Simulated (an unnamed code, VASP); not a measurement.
# One calculation of SnO2, two programs

Contents of POSCAR:

```
SnO2
1.0
    1.6565498395      0.9564094906      4.9177261137
   -1.6565498395      0.9564094906      4.9177261137
    0.0000000000     -1.9128189812      4.9177261137
Sn O
1 2
Direct
    0.5000000000      0.5000000000      0.5000000000
    0.2371700000      0.2371700000      0.2371700000
    0.7628300000      0.7628300000      0.7628300000
```

Contents of INCAR.step1:

```
SYSTEM = SnO2
PREC = Accurate
ENCUT = 520
ISMEAR = 0
SIGMA = 0.01
LREAL = .False.
LASPH = .True.
NELM = 80
NBANDS = 20
GGA = PE
ALGO = Normal
EDIFF = 1E-4
LWAVE = .True.
LCHARG = .False.
```

File INCAR.step2:

```
SYSTEM = SnO2
PREC = Accurate
ENCUT = 520
EDIFF = 1E-7
ISMEAR = 0
SIGMA = 0.01
LREAL = .False.
LASPH = .True.
NELM = 80
ALGO = Normal
ISIF = 2
LWAVE = .False.
LCHARG = .False.
METAGGA = R2SCAN
LMIXTAU = .True.
NBANDS = 20
ISTART = 1
```

Contents of KPOINTS:

```
regular mesh
0
Gamma
  8 8 8
  0 0 0
```

Input for the unnamed code:

```yaml
crystal:
  lattice:
    - [1.6565498394720781, 0.9564094905795141, 4.917726113681625]
    - [-1.6565498394720781, 0.9564094905795141, 4.917726113681625]
    - [0.0, -1.9128189811590282, 4.917726113681625]
  atoms:
    - { symbol: Sn, position: [0.5, 0.5, 0.5] }
    - { symbol: O, position: [0.23717, 0.23717, 0.23717] }
    - { symbol: O, position: [0.76283, 0.76283, 0.76283] }
basis:
  ecutwfc: 600.0
kpoints:
  mp_grid:
    grid: [8, 8, 8]
hamiltonian:
  xc: r2scan
scf:
  convergence:
    dr2_threshold: 1.0e-10
  occupations:
    method: fixed
output:
  stress: true
```

Alike in both runs: task single point; functional r2SCAN; k mesh 8 × 8 × 8; no spin polarisation.

```csv
,VASP,unnamed code
version,VASP 6.6.1,unnamed code
potentials or method,"VASP PAW PBE potentials, release 64 (Sn_d, O), cutoff 520 eV","plane waves, PAW"
occupations,"gaussian, width 0.01 eV",fixed
valence electrons in the cell,26,26
```

```tsv
	VASP	unnamed code	unnamed code less VASP
pressure (GPa)	-14.6	-15.3	-0.71
traceless stress, the component that is largest in VASP (GPa)	4.12	4.57	+0.455
```

VASP's potentials were made for PBE, not for r2SCAN.

Run times:

|  | unnamed code | VASP |
| --- | --- | --- |
| wall time | 7 s | not given |
| run on | 1 thread | 1 core |
| processor | Intel Xeon at 2.3 GHz | Intel Xeon Platinum 8559C (Emerald Rapids) |
| launch command | not recorded | `mpirun -np 1 vasp_std > vasp.out` |

Each run was timed once on a shared host, so it is rough. A time includes anything else that the run computed. The unnamed code was a development build.
